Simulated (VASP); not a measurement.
Input of a VASP 6.6.1 run:

The input INCAR:

```
ALGO = Normal
EDIFF = 1E-6
ENCUT = 520
GGA = PE
GGA_COMPAT = F
ISIF = 2
ISMEAR = -1
IVDW = 12
LASPH = T
LCHARG = F
LREAL = Auto
LWAVE = F
NBANDS = 75
NELM = 120
PREC = Accurate
SIGMA = 0.02
```

The input KPOINTS:

```
k-points
0
Gamma
  1 1 1
```

File POSCAR:

```
Si6H24C5O5
1.0
    9.4428700000      0.0000000000      0.0000000000
    0.0000000000      9.4428700000      0.0000000000
    0.0000000000      0.0000000000      9.4428700000
O C Si H
5 5 6 24
Direct
    0.5235166851      0.6035770904      0.0436519829
    0.0390559226      0.3361266225      0.0147836410
    0.8968459801      0.1375429292      0.4241189384
    0.5771232687     -0.0322041922      0.5279750754
    0.7741184619      0.2974307599      0.7482365001
    0.5485620368      0.6912199363      0.1220815282
    0.0767563251      0.4131794677      0.0961148464
    0.9408580230      0.0662192744      0.5147799345
    0.4843972225      0.0389288426      0.4976982633
    0.7280201888      0.1948030631      0.7963151034
    0.5694772882      0.1999603934      0.1543598503
    0.9442044633      0.7835753325      0.9625145745
    0.7634013811      0.5645952978      0.4442717098
    0.1847425624      0.7758869920      0.3435184430
    0.2717394182      0.3862490959      0.5966935900
    0.2945608697      0.9883118162      0.8495404469
    0.5487102968      0.2214475048      0.3031387703
    0.7326480191      0.1963174332      0.1154627777
    0.5081188240      0.0523781435      0.1155051377
    0.4878072027      0.3137393610      0.0679983946
    0.9725856652      0.8534693372      1.1073646042
    0.8650653880      0.6387358928      0.9841605359
    0.8567945974      0.8819987991      0.8585737175
    1.0940106133      0.7461185000      0.8913497697
    0.8594315076      0.5583789674      0.5582095274
    0.6406632729      0.4852444225      0.4930068930
    0.7207554483      0.7116904077      0.3986605767
    0.8348732959      0.4964274633      0.3166410212
    0.2255881951      0.7028265771      0.2131131743
    0.2739633184      0.7320232090      0.4652399112
    0.2095867040      0.9276946522      0.3238951717
    0.0268880118      0.7469127500      0.3638724244
    0.2369300859      0.4284290687      0.4451930398
    0.2645699877      0.5087012741      0.6882335561
    0.1571132505      0.2817787389      0.6394348328
    0.4148209178      0.3137711310      0.6148766212
    0.3511856035      0.9199215916      0.9911922964
    0.2970601099      0.8719806584      0.7459067000
    0.1561177905      1.0453389700      0.8728066785
    0.3841734557      1.1062844241      0.8078264341
```

Potentials or basis: VASP PAW PBE potentials, release 64 (O, C, Si, H).

Command:

```bash
$ cat potpaw_PBE.64/O/POTCAR potpaw_PBE.64/C/POTCAR potpaw_PBE.64/Si/POTCAR potpaw_PBE.64/H/POTCAR > POTCAR
$ mpirun -np 1 vasp_gam > vasp.out
```

Q: What does it give for the band gap on the k mesh?

A: 5.09 eV.

Q: Estimate the largest force.

A: 3.409 eV/Å.

Q: Predict the dispersion energy per atom.

A: -0.040 eV.

Forces on the atoms (eV/Å):
```
O   -0.187 -0.644 -0.603
O   -1.082 -2.233 -2.338
O    0.826 -1.351  1.712
O    0.408 -0.267  0.111
O   -0.472 -1.082  0.529
C    0.153  0.682  0.562
C    1.097  2.200  2.335
C   -0.808  1.336 -1.736
C   -0.429  0.170 -0.071
C    0.460  1.077 -0.512
Si   0.499 -0.653 -2.053
Si   0.364 -0.410 -0.635
Si  -0.287  0.298 -1.855
Si  -0.692 -0.161  0.194
Si  -0.150 -1.151 -0.622
Si   1.063 -1.222  1.405
H   -0.055  0.307  1.034
H   -1.253  0.185  0.322
H    0.360  0.858  0.244
H    0.557 -0.616  0.479
H   -0.236 -0.265 -0.748
H    0.460  1.042 -0.111
H    0.669 -0.723  0.880
H   -1.305  0.354  0.601
H    1.185  0.221  1.258
H   -0.668 -0.367 -0.029
H    0.121 -0.241  0.272
H   -0.333  0.084  0.362
H    0.234 -0.287 -0.345
H   -0.060 -0.179  0.110
H   -0.044  0.536 -0.079
H    0.585  0.123  0.143
H    0.321 -0.110  0.389
H   -0.032  0.714  0.491
H    0.318  0.243 -0.029
H   -0.470  0.331 -0.217
H   -0.432  0.581 -0.986
H   -0.080 -0.101 -0.395
H   -1.146  0.298  0.140
H    0.538  0.424 -0.208
```

Caveat: the k points lie up to 0.67 Å⁻¹ apart.

Timing: the PBE+D3(BJ) single point behind this (40 atoms in its input) needed 3.6 min (wall time) on one MPI rank of Intel Xeon 8481C. The host was shared, so the time is rough.
